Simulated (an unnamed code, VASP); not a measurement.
## ZrS: VASP beside the unnamed code

```
Zr S
1.0
     0.00000    2.61315    2.61315
     2.61315    0.00000    2.61315
     2.61315    2.61315    0.00000
Zr S
1 1
Direct
  0.00000 0.00000 0.00000
  0.50000 0.50000 0.50000
```

Alike in both runs: functional r2SCAN; k mesh 10 × 10 × 10; occupations fermi-dirac, width 0.1 eV; no spin polarisation.

The unnamed code relaxed the structure, and its values are those at the end. VASP's run is a single point on that final structure, the one shown.

|  | VASP | unnamed code |
| --- | --- | --- |
| version | VASP 6.6.1 | unnamed code |
| potentials or method | VASP PAW PBE potentials, release 64 (Zr_sv, S), cutoff 520 eV | PAW plane waves |
| valence electrons in the cell | 18 | 18 |

```csv
,VASP,unnamed code,unnamed code less VASP
gap on the k mesh at the Fermi level (eV),none,none,-
pressure (GPa),-0.1,0.0,+0.05
```

VASP's potentials were made for PBE, not for r2SCAN. A gap of «none» marks a metal or a gap that the smearing closes.

How long it took:

|  | VASP | unnamed code |
| --- | --- | --- |
| wall time | not given | 9.4 s |
| run on | 1 core | 2 threads |
| processor | Intel Xeon 8259CL | Arm Neoverse V1 |
| launch command | `mpirun -np 1 vasp_std > vasp.out` | `dft run input.yaml --threads 2 --pin off --max-ram 5632MiB --backend cpu --events-out ev --progress --plain --runs-dir out` |

Each time is that of a single run on a host shared with other jobs, which can slow it. The unnamed code's time covers its whole relaxation, of 4 steps. The unnamed code was a development build.
